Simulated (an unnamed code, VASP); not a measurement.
**Two plane-wave programs on Mg3S2O**

```
CELL_PARAMETERS angstrom
8.93112 0.00000 0.00000
-4.46556 7.73458 0.00000
0.00000 0.00000 4.23474
ATOMIC_POSITIONS crystal
Mg 0.00000 0.00000 0.00000
Mg 0.33333 0.66667 0.00000
Mg 0.66667 0.33333 0.00000
S 0.33333 0.66667 0.50000
S 0.66667 0.33333 0.50000
O 0.00000 0.00000 0.50000
```

Alike in both runs: functional PBE; k mesh 6 × 6 × 4; occupations gaussian, width 0.1 eV; no spin polarisation.

The unnamed code relaxed the structure, and its values are those at the end. VASP's run is a single point on that final structure, the one shown.

|  | VASP | unnamed code |
| --- | --- | --- |
| version | VASP 6.6.1 | unnamed code |
| potentials or method | VASP PAW PBE potentials, release 64 (Mg, S, O) | scalar-relativistic, plane waves, PAW |
| plane-wave cutoff (eV) | 520 | 420 |
| valence electrons in the cell | 24 | 48 |

The unnamed code gave:

- gap on the k mesh at the Fermi level (eV): 1.13
- least direct gap on the mesh (eV): 1.34
- pressure (GPa): 0.2

Task: What did VASP give for the same quantities?

Result: gap on the k mesh at the Fermi level (eV): 1.12; least direct gap on the mesh (eV): 1.33; pressure (GPa): 0.2.

The functional is the same, so the differences come from potentials, cutoffs and numerics. VASP's potentials hold 24 valence electrons a cell and the unnamed code's 48, so a difference there can come from the potentials and not from the codes.

Time and hardware:

|  | unnamed code | VASP |
| --- | --- | --- |
| wall time | 7.0 min | not given |
| run on | 1 thread | 1 core |
| processor | Intel Xeon at 2.5 GHz (Skylake/Cascade Lake) | Intel Xeon Platinum 8175M (Skylake/Cascade Lake) |
| launch command | `dft run input.yaml --threads 1 --pin off --max-ram 2560MiB --backend cpu --events-out ev --progress --plain --runs-dir out` | `mpirun -np 1 vasp_std > vasp.out` |

Each run was timed once on a host shared with other jobs, which can slow it. The unnamed code's time covers its whole relaxation, of 32 steps. The unnamed code was a development build.
